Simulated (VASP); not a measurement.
A run of VASP 6.6.1 is set up as follows.

The input INCAR:

```
PREC = Accurate
ENCUT = 600
EDIFF = 1E-6
ISMEAR = -1
SIGMA = 0.1
LREAL = F
LASPH = T
NELM = 120
ALGO = Normal
ISIF = 2
LWAVE = F
LCHARG = F
GGA = PS
NBANDS = 16
GGA_COMPAT = F
```

The input KPOINTS:

```
Automatic mesh
0
Gamma
  17 17 17
```

The input POSCAR:

```
VN
1.0
    0.0000000000      1.7556118546      1.7556118546
    1.7556118546      0.0000000000      1.7556118546
    1.7556118546      1.7556118546      0.0000000000
V N
1 1
Direct
    0.0000000000      0.0000000000      0.0000000000
    0.5000000000      0.5000000000      0.5000000000
```

Potentials or basis: VASP PAW PBE potentials, release 64 (V_sv, N).

The run is started by

```sh
$ cat potpaw_PBE.64/V_sv/POTCAR potpaw_PBE.64/N/POTCAR > POTCAR
$ mpirun -np 1 vasp_std > vasp.out
```

Task: Predict the pressure.

Result: 395.7 GPa.

Task: Estimate the band gap on the k mesh.

Result: Zero (band 9 reaches 21.86 eV, above the bottom of band 10 at 17.40 eV).

Caveat: the PAW data sets were made with another functional, which shifts forces and pressure a little; the run has no spin polarisation.

The PBEsol single point behind this (2 atoms in its input) took 17 s on one MPI rank of Intel Xeon 6975P-C (Granite Rapids). The host was shared with other jobs, which can slow a run.
